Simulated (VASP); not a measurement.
# BaO (Fm-3m) in VASP: a series of runs, part 2 of 2

VASP 6.6.1. The steps go on from the part before.

## (3) Single point, PBEsol

Input file INCAR:

```
SYSTEM = BaO
ALGO = Normal
EDIFF = 1E-6
ENCUT = 600
GGA = PS
GGA_COMPAT = .FALSE.
ISIF = 2
ISMEAR = 0
LASPH = .TRUE.
LCHARG = .TRUE.
LELF = .TRUE.
LREAL = .FALSE.
LVHAR = .TRUE.
LWAVE = .FALSE.
NBANDS = 15
NELM = 120
PREC = Accurate
SIGMA = 0.01
```

Input file KPOINTS:

```
k-points
0
G
  4 4 4
  0 0 0
```

Input file POSCAR:

```
BaO
1.0
    0.0000000000      2.7719426831      2.7719426831
    2.7719426831      0.0000000000      2.7719426831
    2.7719426831      2.7719426831      0.0000000000
Ba O
1 1
Direct
    0.0000000000      0.0000000000      0.0000000000
    0.5000000000      0.5000000000      0.5000000000
```

Potentials or basis: VASP PAW PBE potentials, release 64 (Ba_sv, O).

Run with:

```sh
$ cat potpaw_PBE.64/Ba_sv/POTCAR potpaw_PBE.64/O/POTCAR > POTCAR
$ mpirun -np 1 vasp_std > vasp.out
```

OUTCAR:

```text
SYSTEM = BaO
   EDIFF = 1E-6
   ENCUT = 600
   GGA = PS
   ISIF = 2
   ISMEAR = 0
   LASPH = .TRUE.
   LREAL = .FALSE.
   NELM = 120
   PREC = Accurate

 ion  position               nearest neighbor table
   1  0.000  0.000  0.000-   2 2.77   2 2.77   2 2.77   2 2.77   2 2.77   2 2.77
   2  0.500  0.500  0.500-   1 2.77   1 2.77   1 2.77   1 2.77   1 2.77   1 2.77

  LATTYP: Found a face centered cubic cell.
 ALAT       =     5.5438853662

  Lattice vectors:

 A1 = (   0.0000000000,   2.7719426831,   2.7719426831)
 A2 = (   2.7719426831,   0.0000000000,   2.7719426831)
 A3 = (   2.7719426831,   2.7719426831,   0.0000000000)

Analysis of symmetry for initial positions (statically):
=====================================================================
 Subroutine PRICEL returns:
 Original cell was already a primitive cell.

 Routine SETGRP: Setting up the symmetry group for a
 face centered cubic supercell.

 Subroutine GETGRP returns: Found 48 space group operations
 (whereof 48 operations were pure point group operations)
 out of a pool of 48 trial point group operations.

The static configuration has the point symmetry O_h .

Analysis of symmetry for dynamics (positions and initial velocities):
=====================================================================
 Subroutine PRICEL returns:
 Original cell was already a primitive cell.

 Routine SETGRP: Setting up the symmetry group for a
 face centered cubic supercell.

 Subroutine GETGRP returns: Found 48 space group operations
 (whereof 48 operations were pure point group operations)
 out of a pool of 48 trial point group operations.

The dynamic configuration has the point symmetry O_h .

 Subroutine INISYM returns: Found 48 space group operations
 (whereof 48 operations are pure point group operations),
 and found     1 'primitive' translations

----------------------------------------------------------------------------------------
[... 104 lines left out ...]
   IVDW    =     0    specifies the selected vdW correction
   LEPSILON=     F    determine dielectric tensor
   LRPA    =     F    only Hartree local field effects (RPA)
 non-spin polarized calculation
 Gauss-broadening in eV      SIGMA  =   0.01
  energy-cutoff  :      600.00
  volume of cell :       42.60
 maximum number of plane-waves:      1428
   NGX = 15   NGY = 15   NGZ = 15

 number of electron      16.0000000 magnetization

 Free energy of the ion-electron system (eV)
  ---------------------------------------------------
  ext. energy  EPLUGINS =         0.00000000
  ---------------------------------------------------
  free energy    TOTEN  =       -12.39717536 eV

  energy without entropy =      -12.39717536  energy(sigma->0) =      -12.39717536

 E-fermi :   1.8007     XC(G=0):  -9.8410

 val. band max:        1.6919033548   @ k =   0.5000   0.5000   0.0000
 cond. band min:       3.5651621483   @ k =   0.5000   0.5000   0.0000
 fundamental gap:      1.8732587935
 Fermi energy:         1.8006848524

 k-point     1 :       0.0000    0.0000    0.0000
  band No.  band energies     occupation
      1     -24.1546      2.00000
      2     -13.2263      2.00000
      3      -8.6492      2.00000
      4      -8.6492      2.00000
      5      -8.6492      2.00000
      6       1.3474      2.00000
      7       1.3474      2.00000
      8       1.3474      2.00000
      9       5.0443      0.00000
     10       6.3228      0.00000
     11       6.3228      0.00000
     12       6.3228      0.00000
     13       8.6036      0.00000
     14       8.6036      0.00000
[... 113 lines left out ...]
      2     -13.5989      2.00000
      3      -9.7283      2.00000
      4      -9.7283      2.00000
      5      -8.7197      2.00000
      6       0.3470      2.00000
      7       1.4841      2.00000
      8       1.4841      2.00000
      9       6.2146      0.00000
     10       6.2146      0.00000
     11       8.4912      0.00000
     12      11.4467      0.00000
     13      11.4844      0.00000
     14      13.3642      0.00000
     15      14.8274      0.00000

------------------------ aborting loop because EDIFF is reached ----------------------------------------

  FORCE on cell =-STRESS in cart. coord.  units (eV):
  Direction    XX          YY          ZZ          XY          YZ          ZX
  --------------------------------------------------------------------------------------
  -------------------------------------------------------------------------------------
  Total       -0.1215066     -0.1215066     -0.1215066     -0.0000000      0.0000000      0.0000000
  in kB       -4.5701210     -4.5701210     -4.5701210     -0.0000000      0.0000000      0.0000000
  external PRESSURE =      -4.5701210 kB  Pullay stress =       0.0000000 kB

 VOLUME and BASIS-vectors are now :
 -----------------------------------------------------------------------------
  energy-cutoff  :      600.00
  volume of cell :       42.60
      direct lattice vectors                 reciprocal lattice vectors
     0.000000000  2.771942683  2.771942683    -0.180378910  0.180378910  0.180378910
     2.771942683  0.000000000  2.771942683     0.180378910 -0.180378910  0.180378910
     2.771942683  2.771942683  0.000000000     0.180378910  0.180378910 -0.180378910

 POSITION                                       TOTAL-FORCE (eV/Angst)
 -----------------------------------------------------------------------------------
      0.00000      0.00000      0.00000         0.000000     -0.000000      0.000000
      2.77194      2.77194      2.77194        -0.000000      0.000000     -0.000000
 -----------------------------------------------------------------------------------
    total drift:                                0.000000     -0.000000      0.000000

  FREE ENERGIE OF THE ION-ELECTRON SYSTEM (eV)
  ---------------------------------------------------
  free  energy   TOTEN  =       -12.3971753599 eV

  energy  without entropy=      -12.3971753599  energy(sigma->0) =      -12.39717536
```

stdout:

```text
POSCAR found type information on POSCAR BaO
 POSCAR found :  2 types and       2 ions
 scaLAPACK will be used
 -----------------------------------------------------------------------------
|                                                                             |
|                                                                             |
|     You enforced a specific xc type in the INCAR file but a different       |
|     I HOPE YOU KNOW WHAT YOU ARE DOING!                                     |
|                                                                             |
 -----------------------------------------------------------------------------

 LDA part: xc-table for (Slater+PW92), standard interpolation
 POSCAR, INCAR and KPOINTS ok, starting setup
 FFT: planning ... GRIDC
 FFT: planning ... GRID_SOFT
 FFT: planning ... GRID
 WAVECAR not read
 entering main loop
```

It took 7.3 s on 1 thread of AMD EPYC 7R43 (Zen 3), shared host; peak memory 0.14 GiB.

Results:

```
Free energy            : -12.3972 eV
Pressure               : -0.5 GPa
Band gap on the k mesh : 1.87 eV, direct
```

Caveat: the k points lie up to 0.49 Å⁻¹ apart; the PAW data sets were made with another functional, which shifts forces and pressure a little; spin-orbit coupling is left out, which moves the levels of the heavy elements.

## (4) Single point, LDA

Input file INCAR:

```
ALGO     = Normal         # electronic algorithm
EDIFF    = 1E-6           # SCF threshold, eV
ENCUT    = 600            # plane-wave cutoff, eV
GGA_COMPAT= F            
ISIF     = 2              # what is computed and relaxed
ISMEAR   = 0              # smearing method
LASPH    = T              # aspherical terms in the spheres
LCHARG   = F              # write CHGCAR
LREAL    = F              # projectors in reciprocal space
LWAVE    = F              # write WAVECAR
NBANDS   = 15             # bands
NELM     = 120            # most SCF steps
PREC     = Accurate       # precision mode
SIGMA    = 0.01           # smearing width, eV
```

Input file KPOINTS:

```
k-points
0
Gamma
  4 4 4
```

POSCAR is that of step 3.

Potentials or basis: VASP PAW LDA potentials, release 64 (Ba_sv, O).

Run with:

```sh
$ cat potpaw_LDA.64/Ba_sv/POTCAR potpaw_LDA.64/O/POTCAR > POTCAR
$ mpirun -np 1 vasp_std > vasp.out
```

OUTCAR:

```text
EDIFF = 1E-6
   ENCUT = 600
   ISIF = 2
   ISMEAR = 0
   LASPH = T
   LREAL = F
   NELM = 120
   PREC = Accurate

 ion  position               nearest neighbor table
   1  0.000  0.000  0.000-   2 2.77   2 2.77   2 2.77   2 2.77   2 2.77   2 2.77
   2  0.500  0.500  0.500-   1 2.77   1 2.77   1 2.77   1 2.77   1 2.77   1 2.77

  LATTYP: Found a face centered cubic cell.
 ALAT       =     5.5438853662

  Lattice vectors:

 A1 = (   0.0000000000,   2.7719426831,   2.7719426831)
[... 311 lines left out ...]
------------------------ aborting loop because EDIFF is reached ----------------------------------------

  FORCE on cell =-STRESS in cart. coord.  units (eV):
  Direction    XX          YY          ZZ          XY          YZ          ZX
  --------------------------------------------------------------------------------------
  -------------------------------------------------------------------------------------
  Total       -0.7341603     -0.7341603     -0.7341603      0.0000000     -0.0000000      0.0000000
  in kB      -27.6133268    -27.6133268    -27.6133268      0.0000000     -0.0000000      0.0000000
  external PRESSURE =     -27.6133268 kB  Pullay stress =       0.0000000 kB

 VOLUME and BASIS-vectors are now :
 -----------------------------------------------------------------------------
  energy-cutoff  :      600.00
  volume of cell :       42.60
      direct lattice vectors                 reciprocal lattice vectors
     0.000000000  2.771942683  2.771942683    -0.180378910  0.180378910  0.180378910
     2.771942683  0.000000000  2.771942683     0.180378910 -0.180378910  0.180378910
     2.771942683  2.771942683  0.000000000     0.180378910  0.180378910 -0.180378910

 POSITION                                       TOTAL-FORCE (eV/Angst)
 -----------------------------------------------------------------------------------
      0.00000      0.00000      0.00000         0.000000      0.000000      0.000000
      2.77194      2.77194      2.77194         0.000000      0.000000      0.000000
 -----------------------------------------------------------------------------------
    total drift:                                0.000000     -0.000000      0.000000

  FREE ENERGIE OF THE ION-ELECTRON SYSTEM (eV)
  ---------------------------------------------------
  free  energy   TOTEN  =       -13.0967267664 eV

  energy  without entropy=      -13.0967267664  energy(sigma->0) =      -13.09672677
```

It took 5.1 s on 1 thread of AMD EPYC 7R43 (Zen 3), shared host; peak memory 0.12 GiB.

What came out:

| Quantity | Value |
| --- | --- |
| Free energy | -13.0967 eV |
| Pressure | -2.8 GPa |
| Band gap on the k mesh | 1.83 eV, direct |

Levels at points of the mesh, in eV from the valence-band top:
```tsv
k point	band 5	band 6	band 7	band 8	band 9	band 10	band 11	band 12
(0.00, 0.00, 0.00)	-10.27	-0.35	-0.35	-0.35	3.31	4.60	4.60	4.60
(0.50, 0.00, 0.00)	-10.39	-2.07	-1.50	-1.50	4.82	7.12	7.12	7.94
(0.50, 0.50, 0.00)	-10.87	-0.16	-0.16	0.00	1.83	5.92	8.90	9.14
```

Caveat: the k points lie up to 0.49 Å⁻¹ apart; spin-orbit coupling is left out, which moves the levels of the heavy elements. As with any semilocal functional, this LDA gap is likely too small.
